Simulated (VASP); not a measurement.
A run of VASP 6.6.1:

The input INCAR:

```
SYSTEM = BN
PREC = Accurate
ENCUT = 600
EDIFF = 1E-6
ISMEAR = 0
SIGMA = 0.01
LREAL = .False.
LASPH = .True.
NELM = 120
ALGO = Normal
ISIF = 2
LWAVE = .False.
LCHARG = .False.
GGA = PE
IVDW = 12
NBANDS = 16
GGA_COMPAT = .False.
```

The input KPOINTS:

```
Automatic mesh
0
Gamma
  12 12 4
  0 0 0
```

File POSCAR:

```
BN
1.0
    2.4942314994      0.0000000000      0.0000000000
   -1.2471157497      2.1600678414      0.0000000000
    0.0000000000      0.0000000000      5.9192124998
B N
2 2
Direct
    0.3333333333      0.6666666667      0.0000000000
    0.6666666667      0.3333333333      0.5000000000
    0.6666666667      0.3333333333      0.0000000000
    0.3333333333      0.6666666667      0.5000000000
```

Potentials or basis: VASP PAW PBE potentials, release 64 (B, N).

Launch:

```bash
$ cat potpaw_PBE.64/B/POTCAR potpaw_PBE.64/N/POTCAR > POTCAR
$ mpirun -np 1 vasp_std > vasp.out
```

Hardware: 1 thread of Intel(R) Xeon(R) Processor (Emerald Rapids) (shared host).

**Question.** How long does it take, and how much memory?

**Answer.** Run time: 29 s on 1 thread of Intel(R) Xeon(R) Processor (Emerald Rapids), on a shared host, peak memory 0.18 GiB. Counts: scf iterations 13, k points 57.
